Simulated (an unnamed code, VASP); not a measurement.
**One calculation of Nb2B3C, two programs**

```
CELL_PARAMETERS angstrom
3.76658 0.00000 0.00000
-1.88329 3.26195 0.00000
0.00000 0.00000 5.51988
ATOMIC_POSITIONS crystal
Nb 0.33333 0.66667 0.00000
Nb 0.66667 0.33333 0.00000
B 0.00000 0.00000 0.77094
B 0.00000 0.00000 0.22906
B 0.00000 0.00000 0.50000
C 0.00000 0.00000 0.00000
```

Alike in both runs: task relaxation of cell and atoms; functional PBE; k mesh 6 × 6 × 4; occupations gaussian, width 0.1 eV; no spin polarisation.

|  | VASP | unnamed code |
| --- | --- | --- |
| version | VASP 6.6.1 | unnamed code |
| potentials or method | VASP PAW PBE potentials, release 64 (Nb_sv, B, C), cutoff 600 eV | scalar-relativistic, plane waves, PAW |
| valence electrons in the cell | 39 | 39 |

```csv
,VASP,unnamed code,unnamed code less VASP
"gap on the k mesh at the Fermi level, each at its own relaxed structure (eV)",none,none,-
relaxed volume (Å³/atom),16.25,16.25,-0.002
relaxed cell length with the largest relative difference (Å),6.002,6.002,-0.0003
```

A gap of «none» marks a metal or a gap that the smearing closes.

Noted on VASP's run: the volume moved by over 15 %.

Time and hardware:

- unnamed code: 24 s of wall time on 1 thread of an Intel Xeon at 2.7 GHz, started by `dft run input.yaml --threads 1 --pin off --max-ram 2560MiB --backend cpu --events-out ev --progress --plain --runs-dir out`.

Each run was timed once on a host shared with other jobs, which can slow it. The unnamed code's time covers its whole relaxation, of 9 steps. The unnamed code was a development build. These times show the scale of the cost.
